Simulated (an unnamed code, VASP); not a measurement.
**BaTiO3 in VASP and in the unnamed code**

File INCAR:

```
SYSTEM = BaTiO3
  PREC = Accurate
  ENCUT = 1340
  EDIFF = 1E-6
  ISMEAR = 0
  SIGMA = 0.01
  LREAL = .FALSE.
  LASPH = .TRUE.
  NELM = 120
  ALGO = Normal
  ISIF = 2
  LWAVE = .FALSE.
  LCHARG = .FALSE.
  GGA = PE
  NBANDS = 28
  GGA_COMPAT = .FALSE.
```

Contents of KPOINTS:

```
regular mesh
0
G
  6 6 6
  0 0 0
```

The input POSCAR:

```
BaTiO3
1.0
    3.9032364062      0.0000000000      0.0000000000
    0.0000000000      3.9032364062      0.0000000000
    0.0000000000      0.0000000000      3.9032364062
Ba Ti O
1 1 3
Direct
    0.5000000000      0.5000000000      0.5000000000
    0.0000000000      0.0000000000      0.0000000000
    0.5000000000      0.0000000000      0.0000000000
    0.0000000000      0.5000000000      0.0000000000
    0.0000000000      0.0000000000      0.5000000000
```

Input for the unnamed code:

```yaml
crystal:
  lattice:
    - [3.9032364062304397, 0.0, 0.0]
    - [0.0, 3.9032364062304397, 0.0]
    - [0.0, 0.0, 3.9032364062304397]
  atoms:
    - { symbol: Ba, position: [0.5, 0.5, 0.5] }
    - { symbol: Ti, position: [0.0, 0.0, 0.0] }
    - { symbol: O, position: [0.5, 0.0, 0.0] }
    - { symbol: O, position: [0.0, 0.5, 0.0] }
    - { symbol: O, position: [0.0, 0.0, 0.5] }
basis:
  ecutwfc: 550.0
kpoints:
  mp_grid:
    grid: [6, 6, 6]
hamiltonian:
  xc: pbe
  pseudopotentials:
    kind: paw
scf:
  occupations:
    method: fixed
output:
  stress: true
```

Alike in both runs: task single point; functional PBE; k mesh 6 × 6 × 6; no spin polarisation.

|  | VASP | unnamed code |
| --- | --- | --- |
| version | VASP 6.6.1 | unnamed code |
| potentials or method | VASP PAW PBE potentials, release 64 (Ba_sv, Ti_sv, O_h), cutoff 1340 eV | plane waves, PAW |
| occupations | gaussian, width 0.01 eV | fixed |
| valence electrons in the cell | 40 | 40 |

```csv
,VASP,unnamed code,unnamed code less VASP
pressure (GPa),19.6,17.4,-2.17
```

Neither program's run includes spin-orbit coupling.
